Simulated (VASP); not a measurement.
# HoTaGe3 (P4mm) in VASP: density of states with PBE

Aim: the density of states of HoTaGe3 with PBE.

Everything below comes from runs of VASP 6.6.1. Logs are shortened: lines on timing, memory, paths and dates and some standing lists are left out, and cuts for length are marked.

## (1) The cell of the first run

It takes space group P4mm (No. 99, tetragonal). Conventional cell: a = 4.851 Å, b = 4.851 Å, c = 5.109 Å, α = 90.00°, β = 90.00°, γ = 90.00°. Ho (site symmetry 4mm) has 12 Ge at 3.12 to 3.97 Å and 4 Ta at 3.69 Å within 4.1 Å. Within 3.3 Å of Ta (site symmetry 4mm) lie 6 Ge at 2.47 to 2.63 Å. Within 3.3 Å of Ge (site symmetry 4mm) lie 2 Ta at 2.47 to 2.63 Å and 4 Ge at 3.17 Å. Ge (site symmetry 2mm) has 2 Ta at 2.50 Å and 2 Ho at 3.12 Å and 2 Ge at 3.17 Å within 3.3 Å.

## (2) Density of states, PBE

POSCAR

```
HoTaGe3
1.0
    4.8510528019      0.0000000000      0.0000000000
    0.0000000000      4.8510528019      0.0000000000
    0.0000000000      0.0000000000      5.1086822365
Ho Ta Ge
1 1 3
Direct
    0.0000000000      0.0000000000      0.8479159760
    0.5000000000      0.5000000000      0.5802601561
    0.5000000000      0.5000000000      0.0644784519
    0.5000000000      0.0000000000      0.4626576480
    0.0000000000      0.5000000000      0.4626576480
```

INCAR.step1

```
  PREC = Accurate
  ENCUT = 520
  EDIFF = 1E-6
  ISMEAR = 0
  SIGMA = 0.1
  LREAL = F
  LASPH = T
  NELM = 80
  ALGO = Normal
  ISIF = 2
  LWAVE = F
  LCHARG = T
  LMAXMIX = 6
  GGA = PE
  NBANDS = 45
```

KPOINTS.step1

```
regular mesh
0
Gamma
  8 8 8
```

INCAR.step2

```
  PREC = Accurate
  ENCUT = 520
  EDIFF = 1E-6
  ISMEAR = -5
  SIGMA = 0.1
  LREAL = F
  LASPH = T
  NELM = 80
  ALGO = Normal
  ISIF = 2
  LWAVE = F
  LCHARG = F
  LMAXMIX = 6
  GGA = PE
  LORBIT = 11
  NBANDS = 45
  NEDOS = 2001
  ICHARG = 11
```

KPOINTS.step2

```
regular mesh
0
Gamma
  12 12 12
```

Potentials or basis: VASP PAW PBE potentials, release 64 (Ho, Ta_pv, Ge_d).

Launch:

```bash
> cat potpaw_PBE.64/Ho/POTCAR potpaw_PBE.64/Ta_pv/POTCAR potpaw_PBE.64/Ge_d/POTCAR > POTCAR
> cp INCAR.step1 INCAR
> cp KPOINTS.step1 KPOINTS
> mpirun -np 1 vasp_std > vasp.out
> cp INCAR.step2 INCAR
> cp KPOINTS.step2 KPOINTS
> mpirun -np 1 vasp_std > vasp.out
```

OUTCAR:

```text
PREC = Accurate
   ENCUT = 520
   EDIFF = 1E-6
   ISMEAR = -5
   LREAL = F
   LASPH = T
   NELM = 80
   ISIF = 2
   GGA = PE
   LORBIT = 11
   ICHARG = 11

 ion  position               nearest neighbor table
   1  0.000  0.000  0.848-   4 3.12   5 3.12   5 3.12   4 3.12   2 3.69   2 3.69   2 3.69   2 3.69

   2  0.500  0.500  0.580-   3 2.47   4 2.50   5 2.50   4 2.50   5 2.50   3 2.63   1 3.69   1 3.69
                             1 3.69   1 3.69
   3  0.500  0.500  0.064-   2 2.47   2 2.63
   4  0.500  0.000  0.463-   2 2.50   2 2.50   1 3.12   1 3.12
   5  0.000  0.500  0.463-   2 2.50   2 2.50   1 3.12   1 3.12

  LATTYP: Found a simple tetragonal cell.
 ALAT       =     4.8510528019
 C/A-ratio  =     1.0531079428

  Lattice vectors:

 A1 = (   4.8510528019,   0.0000000000,   0.0000000000)
 A2 = (   0.0000000000,   4.8510528019,   0.0000000000)
 A3 = (   0.0000000000,   0.0000000000,   5.1086822365)

Analysis of symmetry for initial positions (statically):
=====================================================================
 Subroutine PRICEL returns:
 Original cell was already a primitive cell.

 Routine SETGRP: Setting up the symmetry group for a
 simple tetragonal supercell.

 Subroutine GETGRP returns: Found  8 space group operations
 (whereof  8 operations were pure point group operations)
 out of a pool of 16 trial point group operations.

The static configuration has the point symmetry C_4v.

Analysis of symmetry for dynamics (positions and initial velocities):
=====================================================================
 Subroutine PRICEL returns:
 Original cell was already a primitive cell.

 Routine SETGRP: Setting up the symmetry group for a
 simple tetragonal supercell.

 Subroutine GETGRP returns: Found  8 space group operations
 (whereof  8 operations were pure point group operations)
 out of a pool of 16 trial point group operations.

The dynamic configuration has the point symmetry C_4v.

 Subroutine INISYM returns: Found  8 space group operations
 (whereof  8 operations are pure point group operations),
 and found     1 'primitive' translations

----------------------------------------------------------------------------------------

                                     Primitive cell
[... 102 lines left out ...]
   NSW    =      0    number of steps for IOM
   IBRION =     -1    ionic relax: 0-MD 1-quasi-New 2-CG
   NFREE  =      0    steps in history (QN), initial steepest desc. (CG)
   ISIF   =      2    stress and relaxation
   ISYM   =      2    0-nonsym 1-usesym 2-fastsym
   POTIM  = 0.5000    time-step for ionic-motion
   TEBEG  =    0.0;   TEEND  =   0.0 temperature during run
   PSTRESS=    0.0 pullay stress
   NELECT =      74.0000    total number of electrons
   NUPDOWN=      -1.0000    fix difference up-down
   EMIN   =  10.00;   EMAX   =-10.00  energy-range for DOS
   EFERMI =   0.00;   METHOD = LEGACY
   ISMEAR =    -5;   SIGMA  =   0.10  broadening in eV -4-tet -1-fermi 0-gaus
   EFERMI_NEDOS =   21; number of points for ismear=-14 and -15
   IALGO  =     38    algorithm
   IMIX   =      4    mixing-type and parameters
     AMIX     =   0.40;   BMIX     =  1.00
     AMIX_MAG =   1.60;   BMIX_MAG =  1.00
  volume/ion in A,a.u.               =      24.04       162.26
  Fermi-wavevector in a.u.,A,eV,Ry     =   1.392596  2.631625 26.386095  1.939323
  Thomas-Fermi vector in A             =   2.516323
   LORBIT       =     11    0 simple, 1 ext, 2 COOP (PROOUT), +10 PAW based schemes
   GGA     = PE    functional components
   LHFCALC =     F    Hartree Fock is set to
   AEXX    =    0.0000 exact exchange contribution
   IVDW    =     0    specifies the selected vdW correction
   LEPSILON=     F    determine dielectric tensor
   LRPA    =     F    only Hartree local field effects (RPA)
 non-spin polarized calculation
 Fermi weights with tetrahedron method with Bloechl corrections
  energy-cutoff  :      520.00
  volume of cell :      120.22
 maximum number of plane-waves:      3272

 number of electron      73.9999930 magnetization

 Free energy of the ion-electron system (eV)
  ---------------------------------------------------
  ext. energy  EPLUGINS =         0.00000000
  ---------------------------------------------------
  free energy    TOTEN  =       -29.34678960 eV

  energy without entropy =      -29.34678960  energy(sigma->0) =      -29.34678960

 E-fermi :   4.0934     XC(G=0): -10.3312

 val. band max:        4.0955248271   @ k =   0.0833   0.0833   0.2500
 cond. band min:       4.0903343288   @ k =   0.5000   0.0000   0.2500
 fundamental gap:     -0.0051904983
 Fermi energy:         4.0933896179

 k-point     1 :       0.0000    0.0000    0.0000
  band No.  band energies     occupation
      1     -42.5726      2.00000
      2     -30.0533      2.00000
      3     -30.0274      2.00000
      4     -30.0274      2.00000
      5     -20.2173      2.00000
      6     -20.2173      2.00000
[... 1141 lines left out ...]
     44       7.5256      0.00000
     45       7.5514      0.00000

 [... further k-points ...]
[... 5 lines left out ...]
  --------------------------------------------------------------------------------------
  -------------------------------------------------------------------------------------
  Total       -4.4049308     -4.4049308     -8.4326867      0.0000000      0.0000000      0.0000000
  in kB      -58.7041466    -58.7041466   -112.3817144      0.0000000      0.0000000      0.0000000
  external PRESSURE =     -76.5966692 kB  Pullay stress =       0.0000000 kB

 VOLUME and BASIS-vectors are now :
 -----------------------------------------------------------------------------
  energy-cutoff  :      520.00
  volume of cell :      120.22
      direct lattice vectors                 reciprocal lattice vectors
     4.851052802  0.000000000  0.000000000     0.206140819  0.000000000  0.000000000
     0.000000000  4.851052802  0.000000000     0.000000000  0.206140819  0.000000000
     0.000000000  0.000000000  5.108682236     0.000000000  0.000000000  0.195745195

 POSITION                                       TOTAL-FORCE (eV/Angst)
 -----------------------------------------------------------------------------------
      0.00000      0.00000      4.33173        -0.000000      0.000000      0.507124
      2.42553      2.42553      2.96436         0.000000     -0.000000     -0.607562
      2.42553      2.42553      0.32940         0.000000      0.000000      0.020405
      2.42553      0.00000      2.36357         0.000000     -0.000000      0.040016
      0.00000      2.42553      2.36357         0.000000     -0.000000      0.040016
 -----------------------------------------------------------------------------------
    total drift:                                0.000000      0.000000      0.080727

  FREE ENERGIE OF THE ION-ELECTRON SYSTEM (eV)
  ---------------------------------------------------
  free  energy   TOTEN  =       -29.3467896032 eV

  energy  without entropy=      -29.3467896032  energy(sigma->0) =      -29.34678960

 total charge

# of ion       s       p       d       f       tot
--------------------------------------------------
    1        2.044   5.719   0.252  10.671  18.686
    2        0.339   6.198   2.473   0.000   9.010
    3        1.192   1.101  10.009   0.000  12.302
    4        1.195   1.162  10.015   0.000  12.371
    5        1.195   1.162  10.015   0.000  12.371
--------------------------------------------------
tot          5.965  15.341  32.763  10.671  64.740
```

It took 28 min on 1 thread of AMD EPYC 9R45 (Zen 5), shared host; peak memory 0.98 GiB.

What came out:

| Item | Value |
| --- | --- |
| Valence electrons inside the program's atomic spheres | Ho 18.69; Ta 9.01; Ge 12.30, 12.37 |

Caveat: spin-orbit coupling is left out, which moves the levels of the heavy elements; without U or exact exchange the f levels are misplaced, which can close gaps and shift moments and volumes; tetrahedron occupations give inexact forces and stress in metals. Spin polarisation is off, so any magnetic state and its effect on volume and gap are missing.
